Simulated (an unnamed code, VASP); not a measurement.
## One calculation of P, two programs

Contents of INCAR:

```
ALGO = Normal
EDIFF = 1E-7
ENCUT = 520
GGA = PE
ISIF = 2
ISMEAR = -1
LASPH = T
LCHARG = F
LREAL = F
LWAVE = F
NBANDS = 18
NELM = 100
PREC = Accurate
SIGMA = 0.05
```

File KPOINTS:

```
k-points
0
Gamma
  9 9 7
```

File POSCAR:

```
P
1.0
    1.6377209507     -5.5392031119      0.0000000000
    1.6377209507      5.5392031119      0.0000000000
    0.0000000000      0.0000000000      4.4827755928
P
4
Direct
    0.0944674488      0.9055325512      0.9141610962
    0.5944674488      0.4055325512      0.5858389038
    0.9055325512      0.0944674488      0.0858389038
    0.4055325512      0.5944674488      0.4141610962
```

Input for the unnamed code:

```yaml
crystal:
  lattice:
    - [1.6377209507, -5.5392031119, 0.0]
    - [1.6377209507, 5.5392031119, 0.0]
    - [0.0, 0.0, 4.4827755928]
  atoms:
    - { symbol: P, position: [0.0944674488, 0.9055325512, 0.9141610962] }
    - { symbol: P, position: [0.5944674488, 0.4055325512, 0.5858389038] }
    - { symbol: P, position: [0.9055325512, 0.0944674488, 0.0858389038] }
    - { symbol: P, position: [0.4055325512, 0.5944674488, 0.4141610962] }
hamiltonian:
  xc: pbe
  pseudopotentials:
    kind: paw
    paw:
      P: "pseudopotentials/P.paw"
basis:
  ecutwfc: 420
  fft_grid_basis: typed
kpoints:
  mp_grid: { grid: [9, 9, 7], shift: [0, 0, 0] }
magnetization:
  spin_polarized: false
scf:
  occupations: { method: fermi_dirac, width: 0.05 }
output:
  stress: true
```

Alike in both runs: task single point; functional PBE; k mesh 9 × 9 × 7; occupations fermi-dirac, width 0.05 eV; no spin polarisation.

```csv
,VASP,unnamed code
version,VASP 6.6.1,unnamed code
potentials or method,"VASP PAW PBE potentials, release 64 (P)","plane waves (420 eV) with PAW, scalar-relativistic"
plane-wave cutoff (eV),520,420
valence electrons in the cell,20,20
```

|  | VASP | unnamed code | unnamed code less VASP |
| --- | --- | --- | --- |
| pressure (GPa) | 2.7 | 3.0 | +0.34 |
| traceless stress, the component that is largest in VASP (GPa) | 0.38 | 0.37 | -0.011 |
